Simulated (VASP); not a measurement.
# ScBSb3 (R-3) in VASP: further runs

The runs below take ScBSb3 through single point, with PBE.

Program: VASP 6.6.1. These are calculated values, not measurements. Logs are shortened: lines on timing, memory, paths and dates and some standing lists are left out, and cuts for length are marked.

### Step 1. The cell of the first run

It takes space group R-3 (No. 148, trigonal). Conventional cell: a = 7.603 Å, b = 7.603 Å, c = 13.349 Å, α = 90.00°, β = 90.00°, γ = 120.00°. Sc (site symmetry 3) has 1 B at 2.43 Å and 9 Sb at 3.07 to 3.22 Å within 3.3 Å. B (site symmetry 3) has 1 B at 1.65 Å within 2.2 Å. Sb (site symmetry 1) has 2 B at 2.42 to 3.10 Å and 3 Sc at 3.07 to 3.22 Å and 4 Sb at 3.11 to 3.31 Å within 3.4 Å.

### Step 2. Single point, PBE

The input, INCAR:

```
ALGO = Normal ; EDIFF = 1E-6
ENCUT = 520 ; GGA = PE
ISIF = 2 ; ISMEAR = 0
LASPH = T ; LCHARG = F
LREAL = F ; LWAVE = F
NBANDS = 40 ; NELM = 80
PREC = Accurate ; SIGMA = 0.1
```

The input, KPOINTS:

```
k-points
0
Gamma
  6 6 6
```

The input, POSCAR:

```
ScBSb3
1.0
    3.8014965563      2.1947950601      4.4497597030
   -3.8014965563      2.1947950601      4.4497597030
    0.0000000000     -4.3895901202      4.4497597030
Sc B Sb
2 2 6
Direct
    0.2440148407      0.2440148407      0.2440148407
    0.7559851593      0.7559851593      0.7559851593
    0.9382698967      0.9382698967      0.9382698967
    0.0617301033      0.0617301033      0.0617301033
    0.7381774085      0.1622183385      0.3553429910
    0.6446570090      0.2618225915      0.8377816615
    0.2618225915      0.8377816615      0.6446570090
    0.3553429910      0.7381774085      0.1622183385
    0.1622183385      0.3553429910      0.7381774085
    0.8377816615      0.6446570090      0.2618225915
```

Potentials or basis: VASP PAW PBE potentials, release 64 (Sc_sv, B, Sb).

Run with:

```console
cat potpaw_PBE.64/Sc_sv/POTCAR potpaw_PBE.64/B/POTCAR potpaw_PBE.64/Sb/POTCAR > POTCAR
mpirun -np 1 vasp_std > vasp.out
```

OUTCAR:

```text
EDIFF = 1E-6
   ENCUT = 520
   GGA = PE
   ISIF = 2
   ISMEAR = 0
   LASPH = T
   LREAL = F
   NELM = 80
   PREC = Accurate

 ion  position               nearest neighbor table
   1  0.244  0.244  0.244-   4 2.43   6 3.07   7 3.07  10 3.07   9 3.20   5 3.20   8 3.20   9 3.22
                             8 3.22   5 3.22
   2  0.756  0.756  0.756-   3 2.43   8 3.07   5 3.07   9 3.07  10 3.20   7 3.20   6 3.20  10 3.22
                             6 3.22   7 3.22
   3  0.938  0.938  0.938-   4 1.65  10 2.42   7 2.42   6 2.42   2 2.43
   4  0.062  0.062  0.062-   3 1.65   9 2.42   5 2.42   8 2.42   1 2.43
   5  0.738  0.162  0.355-   4 2.42   2 3.07   6 3.11  10 3.11   1 3.20   1 3.22   6 3.31  10 3.31

   6  0.645  0.262  0.838-   3 2.42   1 3.07   5 3.11   9 3.11   2 3.20   2 3.22   5 3.31   9 3.31

   7  0.262  0.838  0.645-   3 2.42   1 3.07   8 3.11   9 3.11   2 3.20   2 3.22   8 3.31   9 3.31

   8  0.355  0.738  0.162-   4 2.42   2 3.07   7 3.11  10 3.11   1 3.20   1 3.22   7 3.31  10 3.31

   9  0.162  0.355  0.738-   4 2.42   2 3.07   7 3.11   6 3.11   1 3.20   1 3.22   6 3.31   7 3.31

  10  0.838  0.645  0.262-   3 2.42   1 3.07   5 3.11   8 3.11   2 3.20   2 3.22   8 3.31   5 3.31

  LATTYP: Found a trigonal (rhomboedric) cell.
 ALAT       =     6.2505090063
 COS(alpha) =     0.2602100487

  Lattice vectors:

 A1 = (   3.8014965563,   2.1947950601,   4.4497597030)
 A2 = (  -3.8014965563,   2.1947950601,   4.4497597030)
 A3 = (   0.0000000000,  -4.3895901202,   4.4497597030)

Analysis of symmetry for initial positions (statically):
=====================================================================
 Subroutine PRICEL returns:
 Original cell was already a primitive cell.

 Routine SETGRP: Setting up the symmetry group for a
 trigonal (rhombohedral) supercell.

 Subroutine GETGRP returns: Found  6 space group operations
 (whereof  6 operations were pure point group operations)
 out of a pool of 12 trial point group operations.

The static configuration has the point symmetry S_6 .

Analysis of symmetry for dynamics (positions and initial velocities):
=====================================================================
 Subroutine PRICEL returns:
 Original cell was already a primitive cell.

 Routine SETGRP: Setting up the symmetry group for a
 trigonal (rhombohedral) supercell.

 Subroutine GETGRP returns: Found  6 space group operations
 (whereof  6 operations were pure point group operations)
 out of a pool of 12 trial point group operations.

The dynamic configuration has the point symmetry S_6 .

 Subroutine INISYM returns: Found  6 space group operations
 (whereof  6 operations are pure point group operations),
 and found     1 'primitive' translations

----------------------------------------------------------------------------------------

                                     Primitive cell

  volume of cell :     222.7596

  direct lattice vectors                    reciprocal lattice vectors
     3.801496556  2.194795060  4.449759703     0.131527148  0.075937234  0.074910412
    -3.801496556  2.194795060  4.449759703    -0.131527148  0.075937234  0.074910412
     0.000000000 -4.389590120  4.449759703     0.000000000 -0.151874469  0.074910412

  length of vectors
     6.250509006  6.250509006  6.250509006     0.169344100  0.169344100  0.169344100

  position of ions in fractional coordinates (direct lattice)
     0.244014841  0.244014841  0.244014841
     0.755985159  0.755985159  0.755985159
     0.938269897  0.938269897  0.938269897
     0.061730103  0.061730103  0.061730103
     0.738177409  0.162218338  0.355342991
     0.644657009  0.261822591  0.837781662
     0.261822591  0.837781662  0.644657009
     0.355342991  0.738177409  0.162218338
     0.162218338  0.355342991  0.738177409
     0.837781662  0.644657009  0.261822591

  ion indices of the primitive-cell ions
   primitive index   ion index
                 1           1
                 2           2
                 3           3
                 4           4
                 5           5
                 6           6
                 7           7
                 8           8
                 9           9
                10          10

----------------------------------------------------------------------------------------

 KPOINTS: k-points

Automatic generation of k-mesh.
 Grid dimensions read from file:
 generate k-points for:    6    6    6

 Generating k-lattice:

  Cartesian coordinates                     Fractional coordinates (reciprocal lattice)
     0.021921191  0.012656206  0.012485069     0.166666667 -0.000000000  0.000000000
    -0.021921191  0.012656206  0.012485069    -0.000000000  0.166666667  0.000000000
     0.000000000 -0.025312411  0.012485069     0.000000000  0.000000000  0.166666667

  Length of vectors
     0.028224017  0.028224017  0.028224017

  Shift w.r.t. Gamma in fractional coordinates (k-lattice)
     0.000000000  0.000000000  0.000000000

 Subroutine IBZKPT returns following result:
 ===========================================

 Found     40 irreducible k-points:

 Following reciprocal coordinates:
            Coordinates               Weight
  0.000000  0.000000  0.000000      1.000000
  0.166667  0.000000  0.000000      6.000000
  0.333333 -0.000000  0.000000      6.000000
  0.500000  0.000000  0.000000      3.000000
  0.166667  0.166667  0.000000      6.000000
  0.333333  0.166667  0.000000      6.000000
[... 16 lines left out ...]
  0.333333  0.333333  0.166667      6.000000
  0.500000  0.333333  0.166667      6.000000
 [... further k-points ...]
   k-points           NKPTS =     40   k-points in BZ     NKDIM =     40   number of bands    NBANDS=     40
   number of dos      NEDOS =    301   number of ions     NIONS =     10
   total plane-waves  NPLWV = 110592
   dimension x,y,z NGX =    48 NGY =   48 NGZ =   48
   dimension x,y,z NGXF=    96 NGYF=   96 NGZF=   96
   ions per type =               2   2   6
   NGX,Y,Z   is equivalent  to a cutoff of  12.77, 12.77, 12.77 a.u.
   NGXF,Y,Z  is equivalent  to a cutoff of  25.53, 25.53, 25.53 a.u.
 SYSTEM =  unknown system
   PREC   = accura    normal or accurate (medium, high low for compatibility)
   ISTART =      0    job   : 0-new  1-cont  2-samecut
   ICHARG =      2    charge: 1-file 2-atom 10-const
   ISPIN  =      1    spin polarized calculation?
   LNONCOLLINEAR =      F non collinear calculations
   LSORBIT =      F    spin-orbit coupling
   LASPH  =      T    aspherical Exc in radial PAW
   ENCUT  =  520.0 eV  38.22 Ry    6.18 a.u.  11.62 11.62 11.62*2*pi/ulx,y,z
   NELM   =     80;   NELMIN=  2; NELMDL= -5     # of ELM steps
   EDIFF  = 0.1E-05   stopping-criterion for ELM
   LREAL  =      F    real-space projection
   EDIFFG = 0.1E-04   stopping-criterion for IOM
   NSW    =      0    number of steps for IOM
   IBRION =     -1    ionic relax: 0-MD 1-quasi-New 2-CG
   NFREE  =      0    steps in history (QN), initial steepest desc. (CG)
   ISIF   =      2    stress and relaxation
   ISYM   =      2    0-nonsym 1-usesym 2-fastsym
   POTIM  = 0.5000    time-step for ionic-motion
   TEBEG  =    0.0;   TEEND  =   0.0 temperature during run
   PSTRESS=    0.0 pullay stress
   NELECT =      58.0000    total number of electrons
   NUPDOWN=      -1.0000    fix difference up-down
   EMIN   =  10.00;   EMAX   =-10.00  energy-range for DOS
   EFERMI =   0.00;   METHOD = LEGACY
   ISMEAR =     0;   SIGMA  =   0.10  broadening in eV -4-tet -1-fermi 0-gaus
   EFERMI_NEDOS =   21; number of points for ismear=-14 and -15
   IALGO  =     38    algorithm
   IMIX   =      4    mixing-type and parameters
     AMIX     =   0.40;   BMIX     =  1.00
     AMIX_MAG =   1.60;   BMIX_MAG =  1.00
  volume/ion in A,a.u.               =      22.28       150.33
  Fermi-wavevector in a.u.,A,eV,Ry     =   1.045375  1.975472 14.868562  1.092809
  Thomas-Fermi vector in A             =   2.180168
   LORBIT       =      0    0 simple, 1 ext, 2 COOP (PROOUT), +10 PAW based schemes
   GGA     = PE    functional components
   LHFCALC =     F    Hartree Fock is set to
   AEXX    =    0.0000 exact exchange contribution
   IVDW    =     0    specifies the selected vdW correction
   LEPSILON=     F    determine dielectric tensor
   LRPA    =     F    only Hartree local field effects (RPA)
 non-spin polarized calculation
 Gauss-broadening in eV      SIGMA  =   0.10
  energy-cutoff  :      520.00
  volume of cell :      222.76
 maximum number of plane-waves:      6047
 NGX is ok and might be reduce to    48

 number of electron      58.0000008 magnetization

 Free energy of the ion-electron system (eV)
  ---------------------------------------------------
  ext. energy  EPLUGINS =         0.00000000
  ---------------------------------------------------
  free energy    TOTEN  =       -51.41715851 eV

  energy without entropy =      -51.39313962  energy(sigma->0) =      -51.40514906

 E-fermi :   7.4079     XC(G=0): -10.2301

 val. band max:        7.4007549021   @ k =   0.5000   0.1667  -0.0000
 cond. band min:       7.4330343631   @ k =  -0.3333   0.1667   0.1667
 fundamental gap:      0.0322794610
 Fermi energy:         7.4078580870

 k-point     1 :       0.0000    0.0000    0.0000
  band No.  band energies     occupation
      1     -42.5247      2.00000
      2     -42.5244      2.00000
      3     -21.1969      2.00000
      4     -21.1969      2.00000
      5     -21.1933      2.00000
      6     -21.1933      2.00000
[... 32 lines left out ...]
     39       9.5867      0.00000
     40      11.0860      0.00000

 k-point     2 :       0.1667    0.0000    0.0000
  band No.  band energies     occupation
      1     -42.5247      2.00000
      2     -42.5245      2.00000
      3     -21.1967      2.00000
      4     -21.1967      2.00000
      5     -21.1935      2.00000
      6     -21.1935      2.00000
[... 935 lines left out ...]
     39       9.9547      0.00000
     40      10.4162      0.00000

 k-point    24 :       0.5000    0.3333    0.1667
  band No.  band energies     occupation
      1     -42.5246      2.00000
      2     -42.5245      2.00000
      3     -21.1969      2.00000
      4     -21.1958      2.00000
      5     -21.1945      2.00000
      6     -21.1934      2.00000
[... 32 lines left out ...]
     39       9.9334      0.00000
     40      10.3276      0.00000

 [... further k-points ...]
[... 5 lines left out ...]
  --------------------------------------------------------------------------------------
  -------------------------------------------------------------------------------------
  Total        0.1226314      0.1226314      0.0095916      0.0000003     -0.0000000      0.0000000
  in kB        0.8820149      0.8820149      0.0689868      0.0000025     -0.0000000      0.0000000
  external PRESSURE =       0.6110055 kB  Pullay stress =       0.0000000 kB

 VOLUME and BASIS-vectors are now :
 -----------------------------------------------------------------------------
  energy-cutoff  :      520.00
  volume of cell :      222.76
      direct lattice vectors                 reciprocal lattice vectors
     3.801496556  2.194795060  4.449759703     0.131527148  0.075937234  0.074910412
    -3.801496556  2.194795060  4.449759703    -0.131527148  0.075937234  0.074910412
     0.000000000 -4.389590120  4.449759703     0.000000000 -0.151874469  0.074910412

 POSITION                                       TOTAL-FORCE (eV/Angst)
 -----------------------------------------------------------------------------------
      0.00000      0.00000      3.25742        -0.000000     -0.000000      0.017443
      0.00000      0.00000     10.09186        -0.000000     -0.000000     -0.017443
      0.00000      0.00000     12.52523        -0.000000     -0.000000      0.021034
      0.00000      0.00000      0.82405        -0.000000     -0.000000     -0.021034
      2.18951      0.41637      5.58774        -0.009652     -0.008136     -0.009897
      1.45534     -1.68798      7.76154        -0.011872      0.004291      0.009897
     -2.18951     -0.41637      7.76154         0.009652      0.008136      0.009897
     -1.45534      1.68798      5.58774         0.011872     -0.004291     -0.009897
     -0.73416     -2.10436      5.58774        -0.002220      0.012427     -0.009897
      0.73416      2.10436      7.76154         0.002220     -0.012427      0.009897
 -----------------------------------------------------------------------------------
    total drift:                               -0.000000      0.000000     -0.000000

  FREE ENERGIE OF THE ION-ELECTRON SYSTEM (eV)
  ---------------------------------------------------
  free  energy   TOTEN  =       -51.4171585130 eV

  energy  without entropy=      -51.3931396167  energy(sigma->0) =      -51.40514906
```

Run time: 4.5 min. Hardware: 1 thread of Intel Xeon 6975P-C (Granite Rapids), shared host; peak memory 0.51 GiB.

What came out:

| Quantity | Value |
| --- | --- |
| Free energy | -51.4172 eV |
| Pressure | 0.1 GPa |
| Largest force | 0.021 eV/Å |
| Band gap on the k mesh | zero (bands 29 and 30 overlap by 0.78 eV) |

Forces on the atoms (eV/Å):
```
Sc   0.000  0.000  0.017
Sc   0.000  0.000 -0.017
B    0.000  0.000  0.021
B    0.000  0.000 -0.021
Sb  -0.010 -0.008 -0.010
Sb  -0.012  0.004  0.010
Sb   0.010  0.008  0.010
Sb   0.012 -0.004 -0.010
Sb  -0.002  0.012 -0.010
Sb   0.002 -0.012  0.010
```

Levels at points of the mesh, in eV from the Fermi level:
| k point | band 26 | band 27 | band 28 | band 29 | band 30 | band 31 | band 32 | band 33 |
| --- | --- | --- | --- | --- | --- | --- | --- | --- |
| (0.00, 0.00, 0.00) | -1.37 | -1.37 | -0.97 | 0.32 | 0.74 | 0.74 | 1.38 | 1.38 |
| (0.50, 0.00, 0.00) | -1.69 | -0.87 | -0.76 | -0.22 | -0.09 | 0.10 | 1.04 | 1.48 |
| (0.50, 0.50, 0.00) | -1.36 | -1.22 | -0.85 | -0.84 | 0.10 | 0.76 | 0.78 | 1.39 |
| (0.50, 0.50, 0.50) | -0.77 | -0.77 | -0.56 | -0.56 | -0.38 | -0.30 | -0.30 | 0.38 |

Caveat: spin-orbit coupling is left out, which moves the levels of the heavy elements.

[end of part 1 of 2]

The gap in the log of VASP goes by the Fermi energy; the results here count the filled bands.